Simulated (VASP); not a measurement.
Input of a VASP 6.6.1 run:

Contents of INCAR:

```
ALGO = Normal
EDIFF = 1E-6
ENCUT = 500
GGA = PE
GGA_COMPAT = F
ISIF = 2
ISMEAR = 0
ISPIN = 2
LASPH = T
LCHARG = F
LDAU = T
LDAUJ = 0 0
LDAUL = 3 -1
LDAUPRINT = 1
LDAUTYPE = 2
LDAUU = 2 0
LMAXMIX = 6
LORBIT = 11
LREAL = F
LWAVE = F
MAGMOM = 7.48 0
NBANDS = 22
NELM = 200
PREC = Accurate
SIGMA = 0.05
```

KPOINTS

```
k-points
0
Gamma
  6 6 6
```

Contents of POSCAR:

```
CmAs
1.0
    0.0000000000      2.9775669981      2.9775669981
    2.9775669981      0.0000000000      2.9775669981
    2.9775669981      2.9775669981      0.0000000000
Cm As
1 1
Direct
    0.5000000000      0.5000000000      0.5000000000
    0.0000000000      0.0000000000      0.0000000000
```

Potentials or basis: VASP PAW PBE potentials, release 64 (Cm, As).

The run is started by

```sh
$ cat potpaw_PBE.64/Cm/POTCAR potpaw_PBE.64/As/POTCAR > POTCAR
$ mpirun -np 1 vasp_std > vasp.out
```

Problem. Predict the band gap on the k mesh.

Solution. Zero (filled and empty bands overlap).

Problem. What does it give for the net moment?

Solution. 6.98 μB per cell.

Problem. Predict the site moments.

Solution. Cm +6.83; As -0.11 μB.

Eigenvalues of the final occupation matrices:
| site | spin | trace | eigenvalues |
| --- | --- | --- | --- |
| site 1 f | 1 | 6.89 | 0.98 0.98 0.98 0.98 0.98 0.98 0.99 |
| site 1 f | 2 | 0.11 | 0.00 0.01 0.01 0.01 0.03 0.03 0.03 |

Caveat: the magnetic or orbital state may not be the lowest; spin-orbit coupling is left out, which moves the levels of the heavy elements; the U is typed as a test and isn't derived for this compound.

The PBE+U single point behind this (2 atoms in its input) needed 2.9 min of wall time on one MPI rank of Intel Xeon 8259CL. The host was shared, so the time is rough.
